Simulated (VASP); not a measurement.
# SiO2 (fluorite type) (Fm-3m) in VASP: single point with PBE

Aim: the single point of SiO2 (fluorite type) with PBE.

Program: VASP 6.6.1. These are calculated values, not measurements. Logs are shortened: lines on timing, memory, paths and dates and some standing lists are left out, and cuts for length are marked.

**1. The cell of the first run**

The structure is cubic, space group Fm-3m (No. 225). The conventional cell has a = 4.582 Å, b = 4.582 Å, c = 4.582 Å, α = 90.00°, β = 90.00°, γ = 90.00°. Si (site symmetry m-3m) has 8 O at 1.98 Å within 2.6 Å. Within 2.6 Å of O (site symmetry -43m) lie 4 Si at 1.98 Å and 6 O at 2.29 Å.

**2. Single point, PBE**

The input, INCAR:

```
PREC = Accurate
ENCUT = 600
EDIFF = 1E-6
ISMEAR = -1
SIGMA = 0.06122561905347299
LREAL = False
LASPH = True
NELM = 120
ALGO = Normal
ISIF = 2
LWAVE = False
LCHARG = False
GGA = PE
NBANDS = 15
GGA_COMPAT = False
```

The input, KPOINTS:

```
Automatic mesh
0
Gamma
  41 41 41
```

The input, POSCAR:

```
SiO2
1.0
    0.0000000000      2.2911237006      2.2911237006
    2.2911237006      0.0000000000      2.2911237006
    2.2911237006      2.2911237006      0.0000000000
Si O
1 2
Direct
    0.0000000000      0.0000000000      0.0000000000
    0.2500000000      0.2500000000      0.2500000000
    0.7500000000      0.7500000000      0.7500000000
```

Potentials or basis: VASP PAW PBE potentials, release 64 (Si, O).

Started as:

```bash
$ cat potpaw_PBE.64/Si/POTCAR potpaw_PBE.64/O/POTCAR > POTCAR
$ mpirun -np 1 vasp_std > vasp.out
```

OUTCAR:

```text
PREC = Accurate
   ENCUT = 600
   EDIFF = 1E-6
   ISMEAR = -1
   LREAL = False
   LASPH = True
   NELM = 120
   ISIF = 2
   GGA = PE

 ion  position               nearest neighbor table
   1  0.000  0.000  0.000-   3 1.98   3 1.98   3 1.98   2 1.98   3 1.98   2 1.98   2 1.98   2 1.98

   2  0.250  0.250  0.250-   1 1.98   1 1.98   1 1.98   1 1.98
   3  0.750  0.750  0.750-   1 1.98   1 1.98   1 1.98   1 1.98

  LATTYP: Found a face centered cubic cell.
 ALAT       =     4.5822474012

  Lattice vectors:

 A1 = (   0.0000000000,   2.2911237006,   2.2911237006)
 A2 = (   2.2911237006,   0.0000000000,   2.2911237006)
 A3 = (   2.2911237006,   2.2911237006,   0.0000000000)

Analysis of symmetry for initial positions (statically):
=====================================================================
 Subroutine PRICEL returns:
 Original cell was already a primitive cell.

 Routine SETGRP: Setting up the symmetry group for a
 face centered cubic supercell.

 Subroutine GETGRP returns: Found 48 space group operations
 (whereof 48 operations were pure point group operations)
 out of a pool of 48 trial point group operations.

The static configuration has the point symmetry O_h .

Analysis of symmetry for dynamics (positions and initial velocities):
=====================================================================
 Subroutine PRICEL returns:
 Original cell was already a primitive cell.

 Routine SETGRP: Setting up the symmetry group for a
 face centered cubic supercell.

 Subroutine GETGRP returns: Found 48 space group operations
 (whereof 48 operations were pure point group operations)
 out of a pool of 48 trial point group operations.

The dynamic configuration has the point symmetry O_h .

 Subroutine INISYM returns: Found 48 space group operations
 (whereof 48 operations are pure point group operations),
 and found     1 'primitive' translations

----------------------------------------------------------------------------------------

                                     Primitive cell

  volume of cell :      24.0534

  direct lattice vectors                    reciprocal lattice vectors
     0.000000000  2.291123701  2.291123701    -0.218233524  0.218233524  0.218233524
     2.291123701  0.000000000  2.291123701     0.218233524 -0.218233524  0.218233524
     2.291123701  2.291123701  0.000000000     0.218233524  0.218233524 -0.218233524

  length of vectors
     3.240138210  3.240138210  3.240138210     0.377991552  0.377991552  0.377991552

  position of ions in fractional coordinates (direct lattice)
     0.000000000  0.000000000  0.000000000
[... 88 lines left out ...]
   POTIM  = 0.5000    time-step for ionic-motion
   TEBEG  =    0.0;   TEEND  =   0.0 temperature during run
   PSTRESS=    0.0 pullay stress
   NELECT =      16.0000    total number of electrons
   NUPDOWN=      -1.0000    fix difference up-down
   EMIN   =  10.00;   EMAX   =-10.00  energy-range for DOS
   EFERMI =   0.00;   METHOD = LEGACY
   ISMEAR =    -1;   SIGMA  =   0.06  broadening in eV -4-tet -1-fermi 0-gaus
   EFERMI_NEDOS =   21; number of points for ismear=-14 and -15
   IALGO  =     38    algorithm
   IMIX   =      4    mixing-type and parameters
     AMIX     =   0.40;   BMIX     =  1.00
     AMIX_MAG =   1.60;   BMIX_MAG =  1.00
  volume/ion in A,a.u.               =       8.02        54.11
  Fermi-wavevector in a.u.,A,eV,Ry     =   1.429079  2.700568 27.786733  2.042267
  Thomas-Fermi vector in A             =   2.549072
   LORBIT       =      0    0 simple, 1 ext, 2 COOP (PROOUT), +10 PAW based schemes
   GGA     = PE    functional components
   LHFCALC =     F    Hartree Fock is set to
   AEXX    =    0.0000 exact exchange contribution
   IVDW    =     0    specifies the selected vdW correction
   LEPSILON=     F    determine dielectric tensor
   LRPA    =     F    only Hartree local field effects (RPA)
 non-spin polarized calculation
  energy-cutoff  :      600.00
  volume of cell :       24.05
 maximum number of plane-waves:       839
 NGX is ok and might be reduce to    28

 number of electron      16.0000004 magnetization

 Free energy of the ion-electron system (eV)
  ---------------------------------------------------
  ext. energy  EPLUGINS =         0.00000000
  ---------------------------------------------------
  free energy    TOTEN  =       -19.93568406 eV

  energy without entropy =      -19.93568406  energy(sigma->0) =      -19.93568406

 E-fermi :  10.0893     XC(G=0): -12.2353

 val. band max:        9.0942023451   @ k =  -0.4878   0.4878   0.0000
 cond. band min:      10.8428505755   @ k =   0.0000   0.0000   0.0000
 fundamental gap:      1.7486482304
 Fermi energy:        10.0893391984

 k-point     1 :       0.0000    0.0000    0.0000
  band No.  band energies     occupation
      1     -13.4498      2.00000
      2      -6.9427      2.00000
      3       3.5224      2.00000
      4       3.5224      2.00000
      5       3.5224      2.00000
      6       6.9048      2.00000
      7       6.9048      2.00000
      8       6.9048      2.00000
      9      10.8429      0.00001
     10      14.9625      0.00000
     11      14.9625      0.00000
     12      14.9625      0.00000
     13      21.5039      0.00000
     14      21.5039      0.00000
[... 401 lines left out ...]
      2      -7.0252      2.00000
      3       3.4395      2.00000
      4       3.4655      2.00000
      5       3.6110      2.00000
      6       6.5124      2.00000
      7       6.8494      2.00000
      8       6.8898      2.00000
      9      11.2168      0.00000
     10      14.9249      0.00000
     11      15.1113      0.00000
     12      15.1312      0.00000
     13      21.6155      0.00000
     14      21.6464      0.00000
     15      23.9661      0.00000

 [... further k-points ...]
[... 5 lines left out ...]
  --------------------------------------------------------------------------------------
  -------------------------------------------------------------------------------------
  Total       -0.0343412     -0.0343412     -0.0343412      0.0000000      0.0000000     -0.0000000
  in kB       -2.2874449     -2.2874449     -2.2874449      0.0000000      0.0000000     -0.0000000
  external PRESSURE =      -2.2874449 kB  Pullay stress =       0.0000000 kB

 VOLUME and BASIS-vectors are now :
 -----------------------------------------------------------------------------
  energy-cutoff  :      600.00
  volume of cell :       24.05
      direct lattice vectors                 reciprocal lattice vectors
     0.000000000  2.291123701  2.291123701    -0.218233524  0.218233524  0.218233524
     2.291123701  0.000000000  2.291123701     0.218233524 -0.218233524  0.218233524
     2.291123701  2.291123701  0.000000000     0.218233524  0.218233524 -0.218233524

 POSITION                                       TOTAL-FORCE (eV/Angst)
 -----------------------------------------------------------------------------------
      0.00000      0.00000      0.00000         0.000000     -0.000000      0.000000
      1.14556      1.14556      1.14556         0.000000      0.000000     -0.000000
      3.43669      3.43669      3.43669        -0.000000     -0.000000      0.000000
 -----------------------------------------------------------------------------------
    total drift:                                0.000000      0.000000      0.000000

  FREE ENERGIE OF THE ION-ELECTRON SYSTEM (eV)
  ---------------------------------------------------
  free  energy   TOTEN  =       -19.9356840593 eV

  energy  without entropy=      -19.9356840563  energy(sigma->0) =      -19.93568406
```

It took 14 min on 1 thread of Oxide Virtual Turin-like, shared host; peak memory 0.68 GiB.

What came out:

| Item | Value |
| --- | --- |
| Free energy | -19.9357 eV |
| Pressure | -0.2 GPa |
| Band gap on the k mesh | 1.75 eV (least direct gap 2.03 eV) |

Caveat: an odd mesh through Γ misses points on the zone boundary, where band edges can lie.
